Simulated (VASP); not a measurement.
# Au (Fd-3m) in VASP: relaxation of cell and atoms with PBEsol

Aim: the relaxation of cell and atoms of Au with PBEsol.

Program: VASP 6.6.1. These are calculated values, not measurements. Logs are shortened: lines on timing, memory, paths and dates and some standing lists are left out, and cuts for length are marked.

## (1) The cell of the first run

The structure is cubic, space group Fd-3m (No. 227). Conventional cell: a = 6.026 Å, b = 6.026 Å, c = 6.026 Å, α = 90.00°, β = 90.00°, γ = 90.00°. Au (site symmetry -43m) has 4 Au at 2.61 Å within 3.4 Å.

This isn't the form of Au at room conditions, which is fcc.

## (2) Relaxation of cell and atoms, PBEsol

The input, INCAR:

```
PREC = Accurate ; ENCUT = 500
EDIFF = 1E-7 ; ISMEAR = -1
SIGMA = 0.1 ; LREAL = False
LASPH = True ; NELM = 120
ALGO = Normal ; ISIF = 3
LWAVE = False ; LCHARG = False
GGA = PS ; IBRION = 2
NSW = 60 ; EDIFFG = -0.01
GGA_COMPAT = False ; NELMIN = 4
```

The input, KPOINTS:

```
Automatic mesh
0
Gamma
  7 7 7
```

The input, POSCAR:

```
Au
1.0
    0.0000000000      3.0128791761      3.0128791761
    3.0128791761      0.0000000000      3.0128791761
    3.0128791761      3.0128791761      0.0000000000
Au
2
Direct
    0.0000000000      0.0000000000      0.0000000000
    0.2500000000      0.2500000000      0.2500000000
```

Potentials or basis: VASP PAW PBE potentials, release 64 (Au).

Run with:

```sh
$ cat potpaw_PBE.64/Au/POTCAR > POTCAR
$ mpirun -np 1 vasp_std > vasp.out
```

OUTCAR:

```text
PREC = Accurate
   ENCUT = 500
   EDIFF = 1E-7
   ISMEAR = -1
   LREAL = False
   LASPH = True
   NELM = 120
   ISIF = 3
   GGA = PS
   IBRION = 2
   NSW = 60
   EDIFFG = -0.01
   NELMIN = 4

 ion  position               nearest neighbor table
   1  0.000  0.000  0.000-   2 2.61   2 2.61   2 2.61   2 2.61
   2  0.250  0.250  0.250-   1 2.61   1 2.61   1 2.61   1 2.61

  LATTYP: Found a face centered cubic cell.
 ALAT       =     6.0257583522

  Lattice vectors:

 A1 = (   0.0000000000,   3.0128791761,   3.0128791761)
 A2 = (   3.0128791761,   0.0000000000,   3.0128791761)
 A3 = (   3.0128791761,   3.0128791761,   0.0000000000)

Analysis of symmetry for initial positions (statically):
=====================================================================
 Subroutine PRICEL returns:
 Original cell was already a primitive cell.

 Routine SETGRP: Setting up the symmetry group for a
 face centered cubic supercell.

 Subroutine GETGRP returns: Found 48 space group operations
 (whereof 24 operations were pure point group operations)
 out of a pool of 48 trial point group operations.

The static configuration has the point symmetry T_d .
 The point group associated with its full space group is O_h .

Analysis of symmetry for dynamics (positions and initial velocities):
=====================================================================
 Subroutine PRICEL returns:
 Original cell was already a primitive cell.

 Routine SETGRP: Setting up the symmetry group for a
 face centered cubic supercell.

 Subroutine GETGRP returns: Found 48 space group operations
 (whereof 24 operations were pure point group operations)
 out of a pool of 48 trial point group operations.

The dynamic configuration has the point symmetry T_d .
 The point group associated with its full space group is O_h .

 Subroutine INISYM returns: Found 48 space group operations
 (whereof 24 operations are pure point group operations),
 and found     1 'primitive' translations

----------------------------------------------------------------------------------------

                                     Primitive cell

  volume of cell :      54.6985

  direct lattice vectors                    reciprocal lattice vectors
     0.000000000  3.012879176  3.012879176    -0.165954215  0.165954215  0.165954215
     3.012879176  0.000000000  3.012879176     0.165954215 -0.165954215  0.165954215
     3.012879176  3.012879176  0.000000000     0.165954215  0.165954215 -0.165954215

  length of vectors
     4.260854593  4.260854593  4.260854593     0.287441133  0.287441133  0.287441133

  position of ions in fractional coordinates (direct lattice)
     0.000000000  0.000000000  0.000000000
     0.250000000  0.250000000  0.250000000

  ion indices of the primitive-cell ions
   primitive index   ion index
                 1           1
                 2           2

----------------------------------------------------------------------------------------

 KPOINTS: Automatic mesh

Automatic generation of k-mesh.
 Grid dimensions read from file:
 generate k-points for:    7    7    7

 Generating k-lattice:

  Cartesian coordinates                     Fractional coordinates (reciprocal lattice)
    -0.023707745  0.023707745  0.023707745     0.142857143  0.000000000  0.000000000
     0.023707745 -0.023707745  0.023707745     0.000000000  0.142857143  0.000000000
     0.023707745  0.023707745 -0.023707745     0.000000000  0.000000000  0.142857143

  Length of vectors
     0.041063019  0.041063019  0.041063019

  Shift w.r.t. Gamma in fractional coordinates (k-lattice)
     0.000000000  0.000000000  0.000000000
[... 55 lines left out ...]
   TEBEG  =    0.0;   TEEND  =   0.0 temperature during run
   PSTRESS=    0.0 pullay stress
   NELECT =      22.0000    total number of electrons
   NUPDOWN=      -1.0000    fix difference up-down
   EMIN   =  10.00;   EMAX   =-10.00  energy-range for DOS
   EFERMI =   0.00;   METHOD = LEGACY
   ISMEAR =    -1;   SIGMA  =   0.10  broadening in eV -4-tet -1-fermi 0-gaus
   EFERMI_NEDOS =   21; number of points for ismear=-14 and -15
   IALGO  =     38    algorithm
   IMIX   =      4    mixing-type and parameters
     AMIX     =   0.40;   BMIX     =  1.00
     AMIX_MAG =   1.60;   BMIX_MAG =  1.00
  volume/ion in A,a.u.               =      27.35       184.56
  Fermi-wavevector in a.u.,A,eV,Ry     =   1.208437  2.283615 19.868859  1.460320
  Thomas-Fermi vector in A             =   2.344045
   LORBIT       =      0    0 simple, 1 ext, 2 COOP (PROOUT), +10 PAW based schemes
   GGA     = PS    functional components
   LHFCALC =     F    Hartree Fock is set to
   AEXX    =    0.0000 exact exchange contribution
   IVDW    =     0    specifies the selected vdW correction
   LEPSILON=     F    determine dielectric tensor
   LRPA    =     F    only Hartree local field effects (RPA)
 conjugate gradient relaxation of ions
 non-spin polarized calculation
  energy-cutoff  :      500.00
  volume of cell :       54.70
 maximum number of plane-waves:      1411
   NGX = 15   NGY = 15   NGZ = 15

--------------------------------------- Ionic step        1  -------------------------------------------

 number of electron      22.0000003 magnetization

 Free energy of the ion-electron system (eV)
  ---------------------------------------------------
  ext. energy  EPLUGINS =         0.00000000
  ---------------------------------------------------
  free energy    TOTEN  =        -5.98441648 eV

  energy without entropy =       -5.95627859  energy(sigma->0) =       -5.97034754

------------------------ aborting loop because EDIFF is reached ----------------------------------------

  FORCE on cell =-STRESS in cart. coord.  units (eV):
  Direction    XX          YY          ZZ          XY          YZ          ZX
  --------------------------------------------------------------------------------------
  -------------------------------------------------------------------------------------
  Total       -0.0321690     -0.0321690     -0.0321690      0.0000000      0.0000000      0.0000000
  in kB       -0.9422652     -0.9422652     -0.9422652      0.0000000      0.0000000      0.0000000
  external PRESSURE =      -0.9422652 kB  Pullay stress =       0.0000000 kB

 VOLUME and BASIS-vectors are now :
 -----------------------------------------------------------------------------
  energy-cutoff  :      500.00
  volume of cell :       54.70
      direct lattice vectors                 reciprocal lattice vectors
     0.000000000  3.012879176  3.012879176    -0.165954215  0.165954215  0.165954215
     3.012879176  0.000000000  3.012879176     0.165954215 -0.165954215  0.165954215
     3.012879176  3.012879176  0.000000000     0.165954215  0.165954215 -0.165954215

 POSITION                                       TOTAL-FORCE (eV/Angst)
 -----------------------------------------------------------------------------------
      0.00000      0.00000      0.00000        -0.000000     -0.000000     -0.000000
      1.50644      1.50644      1.50644         0.000000      0.000000      0.000000
 -----------------------------------------------------------------------------------
    total drift:                               -0.000000      0.000000      0.000000

  FREE ENERGIE OF THE ION-ELECTRON SYSTEM (eV)
  ---------------------------------------------------
  free  energy   TOTEN  =        -5.9844164819 eV

  energy  without entropy=       -5.9562785894  energy(sigma->0) =       -5.97034754

--------------------------------------- Ionic step        2  -------------------------------------------

 number of electron      22.0000003 magnetization

 Free energy of the ion-electron system (eV)
  ---------------------------------------------------
  ext. energy  EPLUGINS =         0.00000000
  ---------------------------------------------------
  free energy    TOTEN  =        -5.98443578 eV

  energy without entropy =       -5.95626248  energy(sigma->0) =       -5.97034913

 E-fermi :   3.2314     XC(G=0):  -9.8790

 val. band max:        3.1387697744   @ k =  -0.2857   0.4286   0.1429
 cond. band min:       3.5098279418   @ k =  -0.4286   0.2857   0.0000
 fundamental gap:      0.3710581674
 Fermi energy:         3.2313648616

 k-point     1 :       0.0000    0.0000    0.0000
  band No.  band energies     occupation
      1      -3.1325      2.00000
      2      -1.0950      2.00000
      3      -1.0950      2.00000
      4      -1.0913      2.00000
      5      -1.0913      2.00000
      6      -1.0913      2.00000
      7       0.8716      2.00000
      8       0.8716      2.00000
      9       0.8716      2.00000
     10       1.9984      1.99999
     11       1.9984      1.99999
     12      12.2055      0.00000
     13      13.1221      0.00000
     14      13.1392      0.00000
[... 329 lines left out ...]
      2      -1.4800      2.00000
      3      -1.1492      2.00000
      4      -1.1138      2.00000
      5      -0.3115      2.00000
      6       0.1192      2.00000
      7       0.2009      2.00000
      8       0.4095      2.00000
      9       2.1798      1.99995
     10       2.2722      1.99986
     11       3.1388      1.43251
     12       3.7546      0.01062
     13       5.5511      0.00000
     14       7.0750      0.00000
     15      13.2503      0.00000

------------------------ aborting loop because EDIFF is reached ----------------------------------------

  FORCE on cell =-STRESS in cart. coord.  units (eV):
  Direction    XX          YY          ZZ          XY          YZ          ZX
  --------------------------------------------------------------------------------------
  -------------------------------------------------------------------------------------
  Total        0.0199360      0.0199360      0.0199360      0.0000000      0.0000000      0.0000000
  in kB        0.5853080      0.5853080      0.5853080      0.0000000      0.0000000      0.0000000
  external PRESSURE =       0.5853080 kB  Pullay stress =       0.0000000 kB

 VOLUME and BASIS-vectors are now :
 -----------------------------------------------------------------------------
  energy-cutoff  :      500.00
  volume of cell :       54.57
      direct lattice vectors                 reciprocal lattice vectors
    -0.000000000  3.010541305  3.010541305    -0.166083089  0.166083089  0.166083089
     3.010541305 -0.000000000  3.010541305     0.166083089 -0.166083089  0.166083089
     3.010541305  3.010541305  0.000000000     0.166083089  0.166083089 -0.166083089

 POSITION                                       TOTAL-FORCE (eV/Angst)
 -----------------------------------------------------------------------------------
      6.02108      6.02108      6.02108         0.000000      0.000000      0.000000
      1.50527      1.50527      1.50527        -0.000000     -0.000000     -0.000000
 -----------------------------------------------------------------------------------
    total drift:                               -0.000000      0.000000      0.000000

  FREE ENERGIE OF THE ION-ELECTRON SYSTEM (eV)
  ---------------------------------------------------
  free  energy   TOTEN  =        -5.9844357756 eV

  energy  without entropy=       -5.9562624796  energy(sigma->0) =       -5.97034913

 reached required accuracy - stopping structural energy minimisation
```

It took 29 s on 1 thread of Intel Xeon 8481C, shared host; peak memory 0.18 GiB.

Results:

| Item | Value |
| --- | --- |
| Free energy | -5.9844 eV |
| Relaxed volume | 27.29 Å³/atom |
| Relaxed cell | a = 4.258 Å, b = 4.258 Å, c = 4.258 Å, α = 60.00°, β = 60.00°, γ = 60.00° |
| Space group after relaxing (to 0.1 Å) | Fd-3m (No. 227) |
| Energy gained by relaxing | 0.0 meV/atom |
| Ionic steps | 2 |
| Pressure after relaxing | 0.1 GPa |
| Band gap on the k mesh | zero (bands 11 and 12 overlap by 0.39 eV) |

Final structure:
```
Au
1.0
     0.00000    3.01054    3.01054
     3.01054    0.00000    3.01054
     3.01054    3.01054    0.00000
Au
2
Direct
  0.00000 0.00000 0.00000
  0.25000 0.25000 0.25000
```

Caveat: the PAW data sets were made with another functional, which shifts forces and pressure a little; spin-orbit coupling is left out, which moves the levels of the heavy elements.

The gap in the log of VASP goes by the Fermi energy; the results here count the filled bands.